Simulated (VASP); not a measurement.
Runs of VASP 6.6.1 on AlBSb2. The structure is that of space group R3m (No. 160), or close to it. The cells are those of the table. 

```csv
task,level,cell,k mesh,cutoff (eV),gap on the mesh (eV),pressure (GPa),relaxed volume (Å³/atom),largest force (eV/Å)
relaxation of cell and atoms,r2SCAN,"relaxed from a = 7.194 Å, angles 32.7°, 4 atoms",6 × 6 × 6,600,none,0.0,(b),-
single point,PBE,"a = 7.194 Å, angles 32.7°, 4 atoms",8 × 8 × 8,520,none,0.2,-,0.04
single point,r2SCAN,"a = 7.145 Å, angles 32.8°, 4 atoms",6 × 6 × 6,520,none,(a),-,0.03
relaxation of cell and atoms,PBE,"relaxed from a = 6.773 Å, angles 33.6°, 4 atoms",8 × 8 × 8,600,none,0.0,24.23,-
```

Alike in all rows: potentials or basis VASP PAW PBE potentials, release 64 (B, Al, Sb); no spin polarisation; smearing fermi-dirac 0.02 eV.

Estimate the missing entries.

(a) 0.3; (b) 23.84.

Caveats: spin-orbit coupling is left out, which moves the levels of the heavy elements; the PAW data sets were made with another functional, which shifts forces and pressure a little (some runs).

A k mesh can miss the band edges, and the runs leave out spin-orbit coupling on Sb.

A gap of «none» marks levels without a gap at the run's occupations.

Wall-clock times with 4 atoms in the input: PBE single point, 2.6 min; r2SCAN single point, 5.8 min; PBE cell relaxation, 11 min; r2SCAN cell relaxation, 21 min. They ran on one MPI rank of Intel Xeon 6975P-C (Granite Rapids). Launch command: `mpirun -np 1 vasp_std > vasp.out`. Each time covers all that its run computed. The hosts were shared, so the times are rough.
